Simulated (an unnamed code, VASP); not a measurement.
**Two plane-wave programs on S**

```
S
1.0
     5.38300    3.10788    1.40833
    -5.38300    3.10788    1.40833
     0.00000   -6.21575    1.40833
S
6
Direct
  0.58450 0.35100 0.24650
  0.24650 0.58450 0.35100
  0.35100 0.24650 0.58450
  0.41550 0.64900 0.75350
  0.75350 0.41550 0.64900
  0.64900 0.75350 0.41550
```

Alike in both runs: task relaxation of cell and atoms; functional revPBE; k mesh 5 × 5 × 5; occupations fermi-dirac, width 0.05 eV; no spin polarisation.

|  | VASP | unnamed code |
| --- | --- | --- |
| version | VASP 6.6.1 | unnamed code |
| potentials or method | VASP PAW PBE potentials, release 64 (S), cutoff 600 eV | plane waves (420 eV) with PAW, scalar-relativistic |
| valence electrons in the cell | 36 | 36 |

|  | VASP | unnamed code | unnamed code less VASP |
| --- | --- | --- | --- |
| relaxed volume (Å³/atom) | 48.73 | 55.21 | +6.478 |
| relaxed cell length with the largest relative difference (Å) | 7.824 | 8.049 | +0.2254 |

VASP's potentials were made for PBE, not for revPBE. One of these differences is far larger than is usual between the two programs; its cause wasn't traced.

Noted on VASP's run: the volume moved by over 15 %.
